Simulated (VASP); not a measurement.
# SrAlSi in VASP: single point with PBEsol

Aim: the single point of SrAlSi with PBEsol.

Everything below comes from runs of VASP 6.6.1. Logs are shortened: lines on timing, memory, paths and dates and some standing lists are left out, and cuts for length are marked.

### Step 1. The cell of the first run

The cell holds a slab with vacuum, 9 atoms: a = 4.250 Å, b = 4.779 Å, c = 29.814 Å, α = 90.00°, β = 90.00°, γ = 90.00°.

### Step 2. Single point, PBEsol

The input, INCAR:

```
PREC = Accurate
ENCUT = 400
EDIFF = 1E-6
ISMEAR = 0
SIGMA = 0.1
LREAL = F
LASPH = T
NELM = 120
ALGO = Normal
ISIF = 2
LWAVE = F
LCHARG = F
LDIPOL = T
IDIPOL = 3
DIPOL = 0.5 0.5 0.500
GGA = PS
NBANDS = 36
GGA_COMPAT = F
NELMDL = -8
```

The input, KPOINTS:

```
regular mesh
0
Gamma
  6 6 1
```

The input, POSCAR:

```
SrAlSi
1.0
    4.2497802200      0.0000000000      0.0000000000
    0.0000000000      4.7794960900      0.0000000000
    0.0000000000      0.0000000000     29.8144472331
Sr Si Al
3 3 3
Direct
    0.5000000000      0.0000000000      0.3354078619
    0.0000000000      0.0000000000      0.4588519631
    0.5000000000      0.0000000000      0.5832754298
    0.0000000000      0.5000000000      0.3765558988
    0.5000000000      0.5000000000      0.5000384957
    0.0000000000      0.5000000000      0.6228473097
    0.5000000000      0.5000000000      0.4177039356
    0.0000000000      0.5000000000      0.5409725858
    0.5000000000      0.5000000000      0.6638471064
```

Potentials or basis: VASP PAW PBE potentials, release 64 (Sr_sv, Si, Al).

Launch:

```bash
$ cat potpaw_PBE.64/Sr_sv/POTCAR potpaw_PBE.64/Si/POTCAR potpaw_PBE.64/Al/POTCAR > POTCAR
$ mpirun -np 1 vasp_std > vasp.out
```

OUTCAR:

```text
PREC = Accurate
   ENCUT = 400
   EDIFF = 1E-6
   ISMEAR = 0
   LREAL = F
   LASPH = T
   NELM = 120
   ISIF = 2
   GGA = PS
   NELMDL = -8

 ion  position               nearest neighbor table
   1  0.500  0.000  0.335-   4 3.43   4 3.43   4 3.43   4 3.43   7 3.43   7 3.43   2 4.25   2 4.25

   2  0.000  0.000  0.459-   8 3.42   8 3.42   7 3.43   7 3.43   7 3.43   7 3.43   4 3.43   4 3.43
                             5 3.43   5 3.43   5 3.43   5 3.43   1 4.25   1 4.25   3 4.28   3 4.28
   3  0.500  0.000  0.583-   9 3.39   9 3.39   6 3.41   6 3.41   6 3.41   6 3.41   8 3.44   8 3.44
                             8 3.44   8 3.44   5 3.45   5 3.45   2 4.28   2 4.28
   4  0.000  0.500  0.377-   7 2.45   7 2.45   2 3.43   2 3.43   1 3.43   1 3.43   1 3.43   1 3.43

   5  0.500  0.500  0.500-   8 2.45   8 2.45   7 2.45   2 3.43   2 3.43   2 3.43   2 3.43   3 3.45
                             3 3.45
   6  0.000  0.500  0.623-   8 2.44   9 2.45   9 2.45   3 3.41   3 3.41   3 3.41   3 3.41
   7  0.500  0.500  0.418-   4 2.45   4 2.45   5 2.45   2 3.43   2 3.43   2 3.43   2 3.43   1 3.43
                             1 3.43
   8  0.000  0.500  0.541-   6 2.44   5 2.45   5 2.45   2 3.42   2 3.42   3 3.44   3 3.44   3 3.44
                             3 3.44
   9  0.500  0.500  0.664-   6 2.45   6 2.45   3 3.39   3 3.39

  LATTYP: Found a simple orthorhombic cell.
 ALAT       =     4.2497802200
 B/A-ratio  =     1.1246454740
 C/A-ratio  =     7.0155268484

  Lattice vectors:

 A1 = (   4.2497802200,   0.0000000000,   0.0000000000)
 A2 = (   0.0000000000,   4.7794960900,   0.0000000000)
 A3 = (   0.0000000000,   0.0000000000,  29.8144472331)

Analysis of symmetry for initial positions (statically):
=====================================================================
 Subroutine PRICEL returns:
 Original cell was already a primitive cell.

 Routine SETGRP: Setting up the symmetry group for a
 simple orthorhombic supercell.

 Subroutine GETGRP returns: Found  4 space group operations
 (whereof  4 operations were pure point group operations)
 out of a pool of  8 trial point group operations.

The static configuration has the point symmetry C_2v.

Analysis of symmetry for dynamics (positions and initial velocities):
=====================================================================
 Subroutine PRICEL returns:
 Original cell was already a primitive cell.

 Routine SETGRP: Setting up the symmetry group for a
 simple orthorhombic supercell.
[... 123 lines left out ...]
   EMIN   =  10.00;   EMAX   =-10.00  energy-range for DOS
   EFERMI =   0.00;   METHOD = LEGACY
   ISMEAR =     0;   SIGMA  =   0.10  broadening in eV -4-tet -1-fermi 0-gaus
   EFERMI_NEDOS =   21; number of points for ismear=-14 and -15
   IALGO  =     38    algorithm
   IMIX   =      4    mixing-type and parameters
     AMIX     =   0.40;   BMIX     =  1.00
     AMIX_MAG =   1.60;   BMIX_MAG =  1.00
  volume/ion in A,a.u.               =      67.29       454.08
  Fermi-wavevector in a.u.,A,eV,Ry     =   0.717585  1.356038  7.006016  0.514928
  Thomas-Fermi vector in A             =   1.806302
   LORBIT       =      0    0 simple, 1 ext, 2 COOP (PROOUT), +10 PAW based schemes
   GGA     = PS    functional components
   LHFCALC =     F    Hartree Fock is set to
   AEXX    =    0.0000 exact exchange contribution
   IVDW    =     0    specifies the selected vdW correction
   LEPSILON=     F    determine dielectric tensor
   LRPA    =     F    only Hartree local field effects (RPA)
 non-spin polarized calculation
 Gauss-broadening in eV      SIGMA  =   0.10
  energy-cutoff  :      400.00
  volume of cell :      605.59
 maximum number of plane-waves:     11088
 NGX is ok and might be reduce to    28
   NGX = 13   NGY = 15   NGZ = 97

 dipolmoment           0.000000      0.000000     -0.094962 electrons x Angstroem

 number of electron      50.9999998 magnetization

 dipolmoment           0.000000      0.000000      0.240851 electrons x Angstroem

 Free energy of the ion-electron system (eV)
  ---------------------------------------------------
  ext. energy  EPLUGINS =         0.00000000
  ---------------------------------------------------
  free energy    TOTEN  =       -35.72604404 eV

  energy without entropy =      -35.69611494  energy(sigma->0) =      -35.71107949

 E-fermi :  -0.2633     XC(G=0):  -4.1734

 val. band max:       -0.2776272149   @ k =   0.5000   0.1667   0.0000
 cond. band min:      -0.2535546521   @ k =   0.3333   0.3333   0.0000
 fundamental gap:      0.0240725628
 Fermi energy:        -0.2633157566

 k-point     1 :       0.0000    0.0000    0.0000
  band No.  band energies     occupation
      1     -36.8162      2.00000
      2     -35.5781      2.00000
      3     -35.5067      2.00000
      4     -18.9100      2.00000
      5     -18.7890      2.00000
      6     -18.7206      2.00000
[... 613 lines left out ...]
     35       2.9984      0.00000
     36       3.1454      0.00000

------------------------ aborting loop because EDIFF is reached ----------------------------------------

 vacuum level on the upper side and lower side of the slab       (xc-potential included)         0.893        -1.253

  FORCE on cell =-STRESS in cart. coord.  units (eV):
  Direction    XX          YY          ZZ          XY          YZ          ZX
  --------------------------------------------------------------------------------------
  -------------------------------------------------------------------------------------
  Total       -3.3235356     -4.4811748     -0.9609451      0.0000000      0.0000000      0.0000000
  in kB       -8.7929696    -11.8556980     -2.5423411      0.0000000      0.0000000      0.0000000
  external PRESSURE =      -7.7303362 kB  Pullay stress =       0.0000000 kB

 VOLUME and BASIS-vectors are now :
 -----------------------------------------------------------------------------
  energy-cutoff  :      400.00
  volume of cell :      605.59
      direct lattice vectors                 reciprocal lattice vectors
     4.249780220  0.000000000  0.000000000     0.235306286  0.000000000  0.000000000
     0.000000000  4.779496090  0.000000000     0.000000000  0.209227078  0.000000000
     0.000000000  0.000000000 29.814447233     0.000000000  0.000000000  0.033540786

 POSITION                                       TOTAL-FORCE (eV/Angst)
 -----------------------------------------------------------------------------------
      2.12489      0.00000     10.00000         0.000000      0.000000      0.715920
      0.00000      0.00000     13.68042         0.000000      0.000000     -0.069159
      2.12489      0.00000     17.39003         0.000000      0.000000     -0.008241
      0.00000      2.38975     11.22681         0.000000      0.000000     -0.682226
      2.12489      2.38975     14.90837         0.000000      0.000000      0.003588
      0.00000      2.38975     18.56985         0.000000      0.000000     -0.009972
      2.12489      2.38975     12.45361         0.000000      0.000000      0.024160
      0.00000      2.38975     16.12880         0.000000      0.000000      0.003821
      2.12489      2.38975     19.79223         0.000000      0.000000      0.022107
 -----------------------------------------------------------------------------------
    total drift:                               -0.000000     -0.000000      0.000153

  FREE ENERGIE OF THE ION-ELECTRON SYSTEM (eV)
  ---------------------------------------------------
  free  energy   TOTEN  =       -35.7260440366 eV

  energy  without entropy=      -35.6961149445  energy(sigma->0) =      -35.71107949

 vacuum level on the upper side and lower side of the slab         3.797         1.621
```

OSZICAR:

```text
N       E                     dE             d eps       ncg     rms          rms(c)
DAV:   1     0.270977031797E+03    0.27098E+03   -0.17567E+04  1328   0.856E+02
DAV:   2    -0.938261445594E+01   -0.28036E+03   -0.27164E+03  1380   0.224E+02
DAV:   3    -0.371918571111E+02   -0.27809E+02   -0.27581E+02  1704   0.561E+01
[... 24 lines left out ...]
DAV:  28    -0.357260140176E+02   -0.36181E-04   -0.55627E-06  1108   0.669E-03    0.675E-03
DAV:  29    -0.357260321295E+02   -0.18112E-04   -0.66833E-06  1120   0.655E-03    0.636E-03
DAV:  30    -0.357260388730E+02   -0.67435E-05   -0.18063E-06  1096   0.340E-03    0.638E-03
DAV:  31    -0.357260413240E+02   -0.24510E-05   -0.31799E-07  1008   0.166E-03    0.458E-03
DAV:  32    -0.357260431419E+02   -0.18180E-05   -0.79706E-07   944   0.217E-03    0.163E-03
DAV:  33    -0.357260440366E+02   -0.89468E-06   -0.21522E-07  1016   0.127E-03
   1 F= -.35726044E+02 E0= -.35711079E+02  d E =-.299291E-01
```

stdout:

```text
POSCAR found type information on POSCAR SrSiAl
 POSCAR found :  3 types and       9 ions
 scaLAPACK will be used
 -----------------------------------------------------------------------------
|                                                                             |
|                                                                             |
|     You enforced a specific xc type in the INCAR file but a different       |
|     I HOPE YOU KNOW WHAT YOU ARE DOING!                                     |
|                                                                             |
 -----------------------------------------------------------------------------

 LDA part: xc-table for (Slater+PW92), standard interpolation
 POSCAR, INCAR and KPOINTS ok, starting setup
 FFT: planning ... GRIDC
 FFT: planning ... GRID_SOFT
 FFT: planning ... GRID
 WAVECAR not read
 entering main loop
```

Wall time 13 min (1 thread of Intel Xeon (Emerald Rapids), shared host); peak memory 0.54 GiB.

What came out:

```
Free energy            : -35.7260 eV
Largest force          : 0.716 eV/Å
Band gap on the k mesh : zero (an odd number of electrons rules out a gap without spin polarisation)
```

Forces on the atoms (eV/Å):
```
Sr   0.000  0.000  0.716
Sr   0.000  0.000 -0.069
Sr   0.000  0.000 -0.008
Si   0.000  0.000 -0.682
Si   0.000  0.000  0.004
Si   0.000  0.000 -0.010
Al   0.000  0.000  0.024
Al   0.000  0.000  0.004
Al   0.000  0.000  0.022
```

Caveat: the PAW data sets were made with another functional, which shifts forces and pressure a little.

The gap in the log of VASP goes by the Fermi energy; the results here count the filled bands.